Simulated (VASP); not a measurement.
# TaC in VASP: single point with r2SCAN

Aim: the single point of TaC with r2SCAN.

Program: VASP 6.6.1. These are calculated values, not measurements. Logs are shortened: lines on timing, memory, paths and dates and some standing lists are left out, and cuts for length are marked.

## Step 1: The cell of the first run

The cell holds a slab with vacuum, 14 atoms: a = 3.155 Å, b = 4.462 Å, c = 24.465 Å, α = 90.00°, β = 90.00°, γ = 90.00°.

## Step 2: Single point, r2SCAN

POSCAR

```
TaC
1.0
    3.1550454472      0.0000000000      0.0000000000
    0.0000000000      4.4619080614      0.0000000000
    0.0000000000      0.0000000000     24.4651363417
Ta C
7 7
Direct
    0.5000000000      0.5000000000      0.3065586840
    0.0000000000      0.0000000000      0.3710391226
    0.5000000000      0.5000000000      0.4355195613
    0.0000000000      0.0000000000      0.5000000000
    0.5000000000      0.5000000000      0.5644804387
    0.0000000000      0.0000000000      0.6289608774
    0.5000000000      0.5000000000      0.6934413160
    0.5000000000      0.0000000000      0.3065586840
    0.0000000000      0.5000000000      0.3710391226
    0.5000000000      0.0000000000      0.4355195613
    0.0000000000      0.5000000000      0.5000000000
    0.5000000000      0.0000000000      0.5644804387
    0.0000000000      0.5000000000      0.6289608774
    0.5000000000      0.0000000000      0.6934413160
```

INCAR.step1

```
ALGO = Normal
DIPOL = 0.5 0.5 0.500
EDIFF = 1E-5
ENCUT = 580
GGA = PE
GGA_COMPAT = F
IDIPOL = 3
ISMEAR = 0
KPAR = 4
LASPH = T
LCHARG = F
LDIPOL = T
LREAL = F
LWAVE = T
NBANDS = 66
NELM = 120
NELMDL = -8
PREC = Accurate
SIGMA = 0.1
```

INCAR.step2

```
ALGO = Normal
DIPOL = 0.5 0.5 0.500
EDIFF = 1E-6
ENCUT = 580
GGA_COMPAT = F
IDIPOL = 3
ISIF = 2
ISMEAR = 0
ISTART = 1
KPAR = 4
LASPH = T
LCHARG = T
LDIPOL = T
LMIXTAU = T
LREAL = F
LVACPOTAV = T
LVHAR = T
LWAVE = F
METAGGA = R2SCAN
NBANDS = 66
NELM = 120
PREC = Accurate
SIGMA = 0.1
```

KPOINTS

```
k-points
0
Gamma
  11 8 1
```

Potentials or basis: VASP PAW PBE potentials, release 64 (Ta_pv, C).

Launch:

```bash
cat potpaw_PBE.64/Ta_pv/POTCAR potpaw_PBE.64/C/POTCAR > POTCAR
cp INCAR.step1 INCAR
mpirun -np 4 vasp_std > vasp.out
cp INCAR.step2 INCAR
mpirun -np 4 vasp_std > vasp.out
```

OUTCAR:

```text
EDIFF = 1E-6
   ENCUT = 580
   ISIF = 2
   ISMEAR = 0
   ISTART = 1
   LASPH = T
   LREAL = F
   METAGGA = R2SCAN
   NELM = 120
   PREC = Accurate

 ion  position               nearest neighbor table
   1  0.500  0.500  0.307-   9 2.23   9 2.23   8 2.23   8 2.23   3 3.16   2 3.16   2 3.16   2 3.16
                             2 3.16
   2  0.000  0.000  0.371-   8 2.23   8 2.23   9 2.23   9 2.23  10 2.23  10 2.23   1 3.16   1 3.16
                             1 3.16   1 3.16   3 3.16   3 3.16   3 3.16   3 3.16   4 3.16
   3  0.500  0.500  0.436-  10 2.23  10 2.23   9 2.23   9 2.23  11 2.23  11 2.23   1 3.16   2 3.16
                             2 3.16   2 3.16   2 3.16   4 3.16   4 3.16   4 3.16   4 3.16   5 3.16
   4  0.000  0.000  0.500-  11 2.23  11 2.23  12 2.23  10 2.23  10 2.23  12 2.23   5 3.16   5 3.16
                             3 3.16   5 3.16   3 3.16   3 3.16   3 3.16   5 3.16   2 3.16   6 3.16
   5  0.500  0.500  0.564-  12 2.23  12 2.23  13 2.23  13 2.23  11 2.23  11 2.23   7 3.16   6 3.16
                             6 3.16   6 3.16   6 3.16   4 3.16   4 3.16   4 3.16   4 3.16   3 3.16
   6  0.000  0.000  0.629-  14 2.23  14 2.23  13 2.23  13 2.23  12 2.23  12 2.23   7 3.16   7 3.16
                             7 3.16   7 3.16   5 3.16   5 3.16   5 3.16   5 3.16   4 3.16
   7  0.500  0.500  0.693-  13 2.23  13 2.23  14 2.23  14 2.23   5 3.16   6 3.16   6 3.16   6 3.16
                             6 3.16
   8  0.500  0.000  0.307-   2 2.23   2 2.23   1 2.23   1 2.23
   9  0.000  0.500  0.371-   1 2.23   1 2.23   2 2.23   2 2.23   3 2.23   3 2.23
  10  0.500  0.000  0.436-   3 2.23   3 2.23   2 2.23   2 2.23   4 2.23   4 2.23
  11  0.000  0.500  0.500-   4 2.23   4 2.23   5 2.23   3 2.23   3 2.23   5 2.23
  12  0.500  0.000  0.564-   5 2.23   5 2.23   6 2.23   6 2.23   4 2.23   4 2.23
  13  0.000  0.500  0.629-   7 2.23   7 2.23   6 2.23   6 2.23   5 2.23   5 2.23
  14  0.500  0.000  0.693-   6 2.23   6 2.23   7 2.23   7 2.23

  LATTYP: Found a simple orthorhombic cell.
 ALAT       =     3.1550454472
 B/A-ratio  =     1.4142135624
 C/A-ratio  =     7.7542896770

  Lattice vectors:

 A1 = (   3.1550454472,   0.0000000000,   0.0000000000)
 A2 = (   0.0000000000,   4.4619080614,   0.0000000000)
 A3 = (   0.0000000000,   0.0000000000,  24.4651363417)

Analysis of symmetry for initial positions (statically):
=====================================================================
 Subroutine PRICEL returns:
 Original cell was already a primitive cell.

 Routine SETGRP: Setting up the symmetry group for a
 simple orthorhombic supercell.

 Subroutine GETGRP returns: Found  8 space group operations
 (whereof  8 operations were pure point group operations)
 out of a pool of  8 trial point group operations.

The static configuration has the point symmetry D_2h.

Analysis of symmetry for dynamics (positions and initial velocities):
=====================================================================
 Subroutine PRICEL returns:
 Original cell was already a primitive cell.

 Routine SETGRP: Setting up the symmetry group for a
 simple orthorhombic supercell.

 Subroutine GETGRP returns: Found  8 space group operations
 (whereof  8 operations were pure point group operations)
 out of a pool of  8 trial point group operations.

The dynamic configuration has the point symmetry D_2h.

 Subroutine INISYM returns: Found  8 space group operations
 (whereof  8 operations are pure point group operations),
 and found     1 'primitive' translations

----------------------------------------------------------------------------------------

                                     Primitive cell

  volume of cell :     344.4085

  direct lattice vectors                    reciprocal lattice vectors
     3.155045447  0.000000000  0.000000000     0.316952645  0.000000000  0.000000000
     0.000000000  4.461908061  0.000000000     0.000000000  0.224119365  0.000000000
     0.000000000  0.000000000 24.465136342     0.000000000  0.000000000  0.040874491

  length of vectors
     3.155045447  4.461908061 24.465136342     0.316952645  0.224119365  0.040874491

  position of ions in fractional coordinates (direct lattice)
     0.500000000  0.500000000  0.306558684
     0.000000000  0.000000000  0.371039123
     0.500000000  0.500000000  0.435519561
     0.000000000  0.000000000  0.500000000
     0.500000000  0.500000000  0.564480439
     0.000000000  0.000000000  0.628960877
     0.500000000  0.500000000  0.693441316
     0.500000000  0.000000000  0.306558684
     0.000000000  0.500000000  0.371039123
     0.500000000  0.000000000  0.435519561
     0.000000000  0.500000000  0.500000000
     0.500000000  0.000000000  0.564480439
     0.000000000  0.500000000  0.628960877
     0.500000000  0.000000000  0.693441316

  ion indices of the primitive-cell ions
   primitive index   ion index
                 1           1
                 2           2
                 3           3
                 4           4
                 5           5
                 6           6
                 7           7
                 8           8
                 9           9
                10          10
                11          11
                12          12
                13          13
                14          14

----------------------------------------------------------------------------------------

 KPOINTS: k-points

Automatic generation of k-mesh.
 Grid dimensions read from file:
 generate k-points for:   11    8    1

 Generating k-lattice:

  Cartesian coordinates                     Fractional coordinates (reciprocal lattice)
     0.028813877  0.000000000  0.000000000     0.090909091  0.000000000  0.000000000
     0.000000000  0.028014921  0.000000000     0.000000000  0.125000000  0.000000000
     0.000000000  0.000000000  0.040874491     0.000000000  0.000000000  1.000000000

  Length of vectors
     0.028813877  0.028014921  0.040874491

  Shift w.r.t. Gamma in fractional coordinates (k-lattice)
     0.000000000  0.000000000  0.000000000

 Subroutine IBZKPT returns following result:
 ===========================================

 Found     30 irreducible k-points:

 Following reciprocal coordinates:
            Coordinates               Weight
  0.000000  0.000000  0.000000      1.000000
  0.090909  0.000000  0.000000      2.000000
  0.181818  0.000000  0.000000      2.000000
  0.272727  0.000000  0.000000      2.000000
  0.363636  0.000000  0.000000      2.000000
  0.454545  0.000000  0.000000      2.000000
[... 16 lines left out ...]
  0.363636  0.375000  0.000000      4.000000
  0.454545  0.375000  0.000000      4.000000
 [... further k-points ...]
   k-points           NKPTS =     30   k-points in BZ     NKDIM =     30   number of bands    NBANDS=     66
   number of dos      NEDOS =    301   number of ions     NIONS =     14
   total plane-waves  NPLWV = 193536
   dimension x,y,z NGX =    28 NGY =   36 NGZ =  192
   dimension x,y,z NGXF=    56 NGYF=   72 NGZF=  384
   ions per type =               7   7
   NGX,Y,Z   is equivalent  to a cutoff of  14.75, 13.41, 13.05 a.u.
   NGXF,Y,Z  is equivalent  to a cutoff of  29.51, 26.83, 26.09 a.u.
 SYSTEM =  unknown system
   PREC   = accura    normal or accurate (medium, high low for compatibility)
   ISTART =      1    job   : 0-new  1-cont  2-samecut
   ICHARG =      0    charge: 1-file 2-atom 10-const
   ISPIN  =      1    spin polarized calculation?
   LNONCOLLINEAR =      F non collinear calculations
   LSORBIT =      F    spin-orbit coupling
   LASPH  =      T    aspherical Exc in radial PAW
   ENCUT  =  580.0 eV  42.63 Ry    6.53 a.u.   6.20  8.76 48.04*2*pi/ulx,y,z
   NELM   =    120;   NELMIN=  2; NELMDL=  0     # of ELM steps
   EDIFF  = 0.1E-05   stopping-criterion for ELM
   LREAL  =      F    real-space projection
   EDIFFG = 0.1E-04   stopping-criterion for IOM
   NSW    =      0    number of steps for IOM
   IBRION =     -1    ionic relax: 0-MD 1-quasi-New 2-CG
   NFREE  =      0    steps in history (QN), initial steepest desc. (CG)
   ISIF   =      2    stress and relaxation
   ISYM   =      2    0-nonsym 1-usesym 2-fastsym
   POTIM  = 0.5000    time-step for ionic-motion
   TEBEG  =    0.0;   TEEND  =   0.0 temperature during run
   PSTRESS=    0.0 pullay stress
   NELECT =     105.0000    total number of electrons
   NUPDOWN=      -1.0000    fix difference up-down
   EMIN   =  10.00;   EMAX   =-10.00  energy-range for DOS
   EFERMI =   0.00;   METHOD = LEGACY
   ISMEAR =     0;   SIGMA  =   0.10  broadening in eV -4-tet -1-fermi 0-gaus
   EFERMI_NEDOS =   21; number of points for ismear=-14 and -15
   IALGO  =     38    algorithm
   IMIX   =      4    mixing-type and parameters
     AMIX     =   0.40;   BMIX     =  1.00
     AMIX_MAG =   1.60;   BMIX_MAG =  1.00
  volume/ion in A,a.u.               =      24.60       166.01
  Fermi-wavevector in a.u.,A,eV,Ry     =   1.101827  2.082151 16.517774  1.214022
  Thomas-Fermi vector in A             =   2.238260
   LORBIT       =      0    0 simple, 1 ext, 2 COOP (PROOUT), +10 PAW based schemes
   METAGGA = R2SCAN    functional components
   LHFCALC =     F    Hartree Fock is set to
   AEXX    =    0.0000 exact exchange contribution
   IVDW    =     0    specifies the selected vdW correction
   LEPSILON=     F    determine dielectric tensor
   LRPA    =     F    only Hartree local field effects (RPA)
 non-spin polarized calculation
 Gauss-broadening in eV      SIGMA  =   0.10
  energy-cutoff  :      580.00
  volume of cell :      344.41
 maximum number of plane-waves:     10964
 NGX is ok and might be reduce to    28

 number of electron     105.0000001 magnetization

 dipolmoment           0.000000      0.000000      0.000000 electrons x Angstroem

 Free energy of the ion-electron system (eV)
  ---------------------------------------------------
  ext. energy  EPLUGINS =         0.00000000
  ---------------------------------------------------
  free energy    TOTEN  =      -412.29672086 eV

  energy without entropy =     -412.27114466  energy(sigma->0) =     -412.28393276

 E-fermi :   1.5254     XC(G=0):  -7.2862

 val. band max:        1.5232727425   @ k =   0.0000   0.1250   0.0000
 cond. band min:       1.5463451666   @ k =   0.0909   0.1250   0.0000
 fundamental gap:      0.0230724240
 Fermi energy:         1.5253557910

 k-point     1 :       0.0000    0.0000    0.0000
  band No.  band energies     occupation
      1     -35.4954      2.00000
      2     -35.4141      2.00000
      3     -35.3398      2.00000
      4     -35.3201      2.00000
      5     -35.2093      2.00000
      6     -35.1695      2.00000
[... 56 lines left out ...]
     63       3.1849      0.00000
     64       3.2199      0.00000

 k-point     2 :       0.0909    0.0000    0.0000
  band No.  band energies     occupation
      1     -35.4816      2.00000
      2     -35.4138      2.00000
      3     -35.3302      2.00000
      4     -35.3185      2.00000
      5     -35.2162      2.00000
      6     -35.1728      2.00000
[... 1463 lines left out ...]
     63       4.3914      0.00000
     64       4.6196      0.00000

 k-point    24 :       0.4545    0.3750    0.0000
  band No.  band energies     occupation
      1     -35.5746      2.00000
      2     -35.5239      2.00000
      3     -35.4626      2.00000
      4     -35.3770      2.00000
      5     -35.3609      2.00000
      6     -35.2318      2.00000
[... 56 lines left out ...]
     63       4.5398      0.00000
     64       4.7509      0.00000

 [... further k-points ...]

 [bands above 64 left out]

------------------------ aborting loop because EDIFF is reached ----------------------------------------

  FORCE on cell =-STRESS in cart. coord.  units (eV):
  Direction    XX          YY          ZZ          XY          YZ          ZX
  --------------------------------------------------------------------------------------
  -------------------------------------------------------------------------------------
  Total       -3.4059514    -13.4165106     -7.8295162     -0.0000000      0.0000000      0.0000000
  in kB      -15.8443763    -62.4131762    -36.4226575     -0.0000000      0.0000000      0.0000000
  external PRESSURE =     -38.2267367 kB  Pullay stress =       0.0000000 kB

 VOLUME and BASIS-vectors are now :
 -----------------------------------------------------------------------------
  energy-cutoff  :      580.00
  volume of cell :      344.41
      direct lattice vectors                 reciprocal lattice vectors
     3.155045447  0.000000000  0.000000000     0.316952645  0.000000000  0.000000000
     0.000000000  4.461908061  0.000000000     0.000000000  0.224119365  0.000000000
     0.000000000  0.000000000 24.465136342     0.000000000  0.000000000  0.040874491

 POSITION                                       TOTAL-FORCE (eV/Angst)
 -----------------------------------------------------------------------------------
      1.57752      2.23095      7.50000         0.000000      0.000000      2.889242
      0.00000      0.00000      9.07752         0.000000      0.000000     -1.262634
      1.57752      2.23095     10.65505         0.000000      0.000000     -0.564419
      0.00000      0.00000     12.23257         0.000000      0.000000      0.000000
      1.57752      2.23095     13.81009         0.000000      0.000000      0.564419
      0.00000      0.00000     15.38761         0.000000      0.000000      1.262634
      1.57752      2.23095     16.96514         0.000000      0.000000     -2.889242
      1.57752      0.00000      7.50000         0.000000      0.000000     -0.133438
      0.00000      2.23095      9.07752         0.000000     -0.000000     -1.394220
      1.57752      0.00000     10.65505         0.000000      0.000000      0.037668
      0.00000      2.23095     12.23257         0.000000      0.000000      0.000000
      1.57752      0.00000     13.81009         0.000000      0.000000     -0.037668
      0.00000      2.23095     15.38761         0.000000      0.000000      1.394220
      1.57752      0.00000     16.96514        -0.000000      0.000000      0.133438
 -----------------------------------------------------------------------------------
    total drift:                                0.000000      0.000000      0.000000

  FREE ENERGIE OF THE ION-ELECTRON SYSTEM (eV)
  ---------------------------------------------------
  free  energy   TOTEN  =      -412.2967208565 eV

  energy  without entropy=     -412.2711446638  energy(sigma->0) =     -412.28393276

 vacuum level on the upper side and lower side of the slab         5.512         5.512
```

It took 36 min on 4 MPI ranks of Oxide Virtual Turin-like, shared host; peak memory 0.87 GiB.

What came out:

| Item | Value |
| --- | --- |
| Free energy | -412.2967 eV |
| Largest force | 2.889 eV/Å |
| Band gap on the k mesh | zero (an odd number of electrons rules out a gap without spin polarisation) |

Forces on the atoms (eV/Å):
```
Ta   0.000  0.000  2.889
Ta   0.000  0.000 -1.263
Ta   0.000  0.000 -0.564
Ta   0.000  0.000  0.000
Ta   0.000  0.000  0.564
Ta   0.000  0.000  1.263
Ta   0.000  0.000 -2.889
C    0.000  0.000 -0.133
C    0.000  0.000 -1.394
C    0.000  0.000  0.038
C    0.000  0.000  0.000
C    0.000  0.000 -0.038
C    0.000  0.000  1.394
C    0.000  0.000  0.133
```

Levels at points of the mesh, in eV from the Fermi level:
| k point | band 49 | band 50 | band 51 | band 52 | band 53 | band 54 | band 55 | band 56 | band 57 | band 58 |
| --- | --- | --- | --- | --- | --- | --- | --- | --- | --- | --- |
| (0.00, 0.00, 0.00) | -1.07 | -0.90 | -0.76 | -0.59 | -0.35 | -0.07 | 0.08 | 0.21 | 0.61 | 0.71 |
| (0.00, 0.50, 0.00) | -1.95 | -1.44 | -1.26 | -0.91 | 0.45 | 0.46 | 0.49 | 0.88 | 1.69 | 2.18 |

Caveat: the PAW data sets were made with another functional, which shifts forces and pressure a little; spin-orbit coupling is left out, which moves the levels of the heavy elements; an odd number of electrons without spin polarisation forces a metal; a magnetic or distorted state may lie lower.

The gap in the log of VASP goes by the Fermi energy; the results here count the filled bands.